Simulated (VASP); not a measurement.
**Cu: single point with PBEsol**

The system is Cu.

```
CELL_PARAMETERS angstrom
0.00000 1.78171 1.78171
1.78171 0.00000 1.78171
1.78171 1.78171 0.00000
ATOMIC_POSITIONS crystal
Cu 0.00000 0.00000 0.00000
```

- Program: VASP 6.6.1
- Task: single point
- Functional: PBEsol
- Potentials or basis: VASP PAW PBE potentials, release 64 (Cu)
- Cutoff: 520 eV
- k mesh: 20 × 20 × 20
- Occupations: gaussian, width 0.1 eV
- Spin: no spin polarisation

```json
{
 "Pressure": "0.8 GPa",
 "Band gap on the k mesh": "zero (an odd number of electrons rules out a gap without spin polarisation)"
}
```

Levels at points of the mesh, in eV from the Fermi level:
```csv
k point,band 3,band 4,band 5,band 6,band 7,band 8,band 9,band 10
"(0.00, 0.00, 0.00)",-3.13,-3.13,-2.24,-2.24,22.96,25.91,25.91,25.91
"(0.50, 0.00, 0.00)",-3.16,-1.63,-1.63,-1.13,3.99,21.43,22.73,22.73
"(0.50, 0.50, 0.00)",-1.65,-1.48,-1.48,1.46,7.44,13.40,13.40,18.03
```

Run time: 82 s on 1 thread of Intel(R) Xeon(R) Platinum 8259CL CPU @ 2.50GHz (Skylake/Cascade Lake), on a shared host, peak memory 0.15 GiB.

Caveat: the PAW data sets were made with another functional, which shifts forces and pressure a little.
